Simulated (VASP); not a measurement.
Sn2Pt: single point with LDA

Sn2Pt:

```
Sn Pt
1.0
     0.00000    6.42500    6.42500
     3.21250    0.00000    3.21250
     3.21250    3.21250    0.00000
Sn Pt
4 2
Direct
  0.13227 0.24982 0.23768
  0.37726 0.74844 0.75231
  0.62547 0.24465 0.25190
  0.87094 0.75801 0.74933
  0.99341 0.01001 0.00468
  0.50297 0.98943 0.00067
```

| Item | Value |
| --- | --- |
| Program | VASP 6.6.1 |
| Task | single point |
| Functional | LDA |
| Potentials or basis | VASP PAW LDA potentials, release 64 (Sn_d, Pt) |
| Cutoff | 400 eV |
| k mesh | 2 × 2 × 2 |
| Occupations | methfessel-paxton, width 0.05 eV |
| Spin | no spin polarisation |

```json
{
  "Pressure": "-0.3 GPa",
  "Largest force": "0.482 eV/Å",
  "Band gap on the k mesh": "zero (bands 38 and 39 overlap by 1.44 eV)"
}
```

Forces on the atoms (eV/Å):
```
Sn   0.300 -0.079 -0.155
Sn   0.072 -0.283 -0.383
Sn   0.043 -0.043  0.039
Sn  -0.197  0.271  0.132
Pt  -0.207 -0.061  0.076
Pt  -0.011  0.195  0.291
```

Stress tensor (GPa, compression positive):
```
-0.17  0.05  0.43
 0.05 -0.60  0.57
 0.43  0.57 -0.09
```

Levels at points of the mesh, in eV from the Fermi level:
```
           k point  band 35  band 36  band 37  band 38  band 39  band 40  band 41  band 42
(0.00, 0.00, 0.00)    -0.82    -0.72     0.68     0.78     2.21     2.23     2.28     2.53
(0.50, 0.00, 0.00)    -0.75    -0.60     0.30     0.39     0.44     0.50     2.04     2.19
(0.00, 0.50, 0.00)    -3.46    -3.41    -0.87    -0.74    -0.63     0.61     0.78     1.95
(0.00, 0.00, 0.50)    -3.46    -3.43    -0.84    -0.76    -0.62     0.62     0.77     1.95
(0.00, 0.50, 0.50)    -3.46    -3.44    -0.84    -0.80    -0.66     0.68     0.76     1.95
(0.50, 0.50, 0.00)    -2.68    -2.59    -2.11    -1.90     0.01     0.16     3.50     3.72
(0.50, 0.00, 0.50)    -2.64    -2.63    -2.11    -1.90    -0.01     0.21     3.56     3.70
(0.50, 0.50, 0.50)    -2.67    -2.60    -2.11    -1.91     0.02     0.22     3.57     3.70
```

Wall time 27 s on 1 thread of AMD EPYC 9R45 (Zen 5) (shared host), peak memory 0.15 GiB.

Caveat: the k points lie up to 0.81 Å⁻¹ apart, too coarse for converged energies and pressures of a metal; spin-orbit coupling is left out, which moves the levels of the heavy elements.
